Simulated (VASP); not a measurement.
Wanted: the native input for a VASP 6.6.1 run.

| Quantity | Value |
| --- | --- |
| Task | single point |
| Functional | PBE |
| Potentials or basis | VASP PAW PBE potentials, release 64 (Cl) |
| Cutoff | 520 eV |
| k mesh | 1 × 1 × 1 |
| Occupations | gaussian, width 0.005 eV |
| Spin | no spin polarisation |
| Dipole correction | no |
| Further INCAR settings | ALGO = Normal; EDIFF = 1e-06; NBANDS = 14; ISYM = 0 |

The structure of Cl2 lies in POSCAR:

```
Cl
1.0
   15.0000000000      0.0000000000      0.0000000000
    0.0000000000     15.5000000000      0.0000000000
    0.0000000000      0.0000000000     16.0000000000
Cl
2
Direct
    0.4431563483      0.4990126787      0.4671544026
    0.5568436517      0.5009873213      0.5328455974
```

The input as run:

INCAR

```
  PREC = Accurate
  ENCUT = 520
  EDIFF = 1E-6
  ISMEAR = 0
  SIGMA = 0.005
  LREAL = F
  LASPH = T
  NELM = 100
  ALGO = Normal
  ISIF = 2
  LWAVE = F
  LCHARG = F
  GGA = PE
  ISYM = 0
  NBANDS = 14
```

KPOINTS

```
regular mesh
0
Gamma
  1 1 1
```

Potentials or basis: VASP PAW PBE potentials, release 64 (Cl).

The run is started by

```sh
$ cat potpaw_PBE.64/Cl/POTCAR > POTCAR
$ mpirun -np 1 vasp_gam > vasp.out
```

Results of the run:

| Item | Value |
| --- | --- |
| Largest force | 0.179 eV/Å |
| Gap between the frontier levels | 3.00 eV |

It took 6.6 min on 1 thread of Intel Xeon 8259CL, with other jobs on the host, peak memory 2 GiB.
